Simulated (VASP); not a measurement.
Write the native input for VASP 6.6.1 that does the following.

| Property | Result |
| --- | --- |
| Task | single point |
| Functional | PBE |
| Potentials or basis | VASP PAW PBE potentials, release 64 (Sr_sv, Te) |
| Cutoff | 500 eV |
| k mesh | 6 × 6 × 6 |
| Occupations | gaussian, width 0.01 eV |
| Spin | no spin polarisation |
| Dipole correction | no |
| Further INCAR settings | ALGO = Normal; EDIFF = 1e-06; NBANDS = 15 |

The structure of SrTe lies in POSCAR:

```
SrTe
1.0
    4.0789691265      0.0000000000      0.0000000000
    0.0000000000      4.0789691265      0.0000000000
    0.0000000000      0.0000000000      4.0789691265
Sr Te
1 1
Direct
    0.0000000000      0.0000000000      0.0000000000
    0.5000000000      0.5000000000      0.5000000000
```

One way to write it, as run:

INCAR

```
PREC = Accurate ; ENCUT = 500
EDIFF = 1E-6 ; ISMEAR = 0
SIGMA = 0.01 ; LREAL = F
LASPH = T ; NELM = 120
ALGO = Normal ; ISIF = 2
LWAVE = F ; LCHARG = T
GGA = PE ; LELF = T
LVHAR = T ; NBANDS = 15
GGA_COMPAT = F
```

KPOINTS

```
regular mesh
0
Gamma
  6 6 6
```

Potentials or basis: VASP PAW PBE potentials, release 64 (Sr_sv, Te).

Command:

```sh
$ cat potpaw_PBE.64/Sr_sv/POTCAR potpaw_PBE.64/Te/POTCAR > POTCAR
$ mpirun -np 1 vasp_std > vasp.out
```

It gave:

```yaml
Pressure: 0.3 GPa
Band_gap_on_the_k_mesh: 0.45 eV
```

Caveat: the structure was generated, so it needn't be the stable form of SrTe; semilocal functionals underestimate gaps, and a narrow one can read as zero; spin-orbit coupling is left out, which moves the levels of the heavy elements.

It took 32 s on 1 thread of Intel Xeon 8259CL, with other jobs on the host, peak memory 0.18 GiB.
